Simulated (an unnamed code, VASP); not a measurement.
## Ir: VASP beside the unnamed code

The input INCAR:

```
PREC = Accurate ; ENCUT = 520
EDIFF = 1E-6 ; ISMEAR = -1
SIGMA = 0.05 ; LREAL = False
LASPH = True ; NELM = 150
ALGO = Normal ; ISIF = 2
LWAVE = False ; LCHARG = False
ISPIN = 2 ; MAGMOM = 1
LORBIT = 11 ; LMAXMIX = 4
GGA = CA ; NBANDS = 14
```

KPOINTS

```
regular mesh
0
Gamma
  23 23 23
```

Contents of POSCAR:

```
Ir
1.0
    0.0000000000      1.8535864588      1.8535864588
    1.8535864588      0.0000000000      1.8535864588
    1.8535864588      1.8535864588      0.0000000000
Ir
1
Direct
    0.0000000000      0.0000000000      0.0000000000
```

Input for the unnamed code:

```yaml
crystal:
  lattice:
    - [0.0, 1.8535864588, 1.8535864588]
    - [1.8535864588, 0.0, 1.8535864588]
    - [1.8535864588, 1.8535864588, 0.0]
  atoms:
    - { symbol: Ir, position: [0.0, 0.0, 0.0], spin: 1.0 }
hamiltonian:
  xc: lda
  pseudopotentials:
    kind: paw
    paw:
      Ir: "pseudopotentials/Ir.paw"
basis:
  ecutwfc: 420
  fft_grid_basis: typed
kpoints:
  mp_grid: { grid: [23, 23, 23], shift: [0, 0, 0] }
magnetization:
  spin_polarized: true
scf:
  occupations: { method: fermi_dirac, width: 0.05 }
output:
  stress: true
```

Alike in both runs: task single point; functional LDA; k mesh 23 × 23 × 23; occupations fermi-dirac, width 0.05 eV; collinear spin.

|  | VASP | unnamed code |
| --- | --- | --- |
| version | VASP 6.6.1 | unnamed code |
| potentials or method | VASP PAW LDA potentials, release 64 (Ir), cutoff 520 eV | plane waves (420 eV) with PAW, scalar-relativistic |
| valence electrons in the cell | 9 | 17 |

|  | VASP | unnamed code | unnamed code less VASP |
| --- | --- | --- | --- |
| net moment per atom (μB) | 0.00 | 0.00 | 0.000 |

LDA's correlation is that of Perdew and Zunger in VASP and of Perdew and Wang (1992) in the unnamed code. VASP's potentials hold 9 valence electrons a cell and the unnamed code's 17, so a difference there can come from the potentials and not from the codes. The unnamed code's warnings: seeded moment not kept.

Neither program's run includes spin-orbit coupling.
